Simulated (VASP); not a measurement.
Here is a VASP 6.6.1 calculation.

The input INCAR:

```
SYSTEM = Ag
  ALGO = Normal
  DIPOL = 0.5 0.5 0.340
  EDIFF = 1E-6
  ENCUT = 400
  GGA = PE
  GGA_COMPAT = .False.
  IDIPOL = 3
  ISIF = 2
  ISMEAR = 1
  IVDW = 12
  LASPH = .True.
  LCHARG = .True.
  LDIPOL = .True.
  LELF = .True.
  LREAL = .False.
  LVACPOTAV = .True.
  LVHAR = .True.
  LWAVE = .False.
  NBANDS = 30
  NELM = 120
  NELMDL = -8
  PREC = Accurate
  SIGMA = 0.1
```

KPOINTS

```
k-points
0
Gamma
  15 15 1
  0 0 0
```

Contents of POSCAR:

```
Ag
1.0
    2.8939869314      0.0000000000      0.0000000000
   -1.4469934657      2.5062662008      0.0000000000
    0.0000000000      0.0000000000     30.9562153579
Ag
4
Direct
    0.0000000000      0.0000000000      0.2259667653
    0.6666666667      0.3333333333      0.3018920487
    0.3333333333      0.6666666667      0.3778007537
    1.0000000000      0.0000000000      0.4537279599
```

Potentials or basis: VASP PAW PBE potentials, release 64 (Ag).

Command:

```console
$ cat potpaw_PBE.64/Ag/POTCAR > POTCAR
$ mpirun -np 1 vasp_std > vasp.out
```

What does it give for the dispersion energy per atom?

-0.448 eV.

What does it give for the band gap on the k mesh?

Zero (bands 22 and 23 overlap by 6.54 eV).

Forces in eV/Å, atoms in the order of the input:
```
Ag   0.000  0.000  0.007
Ag   0.000  0.000  0.000
Ag   0.000  0.000  0.000
Ag   0.000  0.000 -0.007
```

The PBE+D3(BJ) single point behind this (4 atoms in its input) took 4 min of wall time on one MPI rank of Intel Xeon 8481C. The host was shared, so the time is rough.
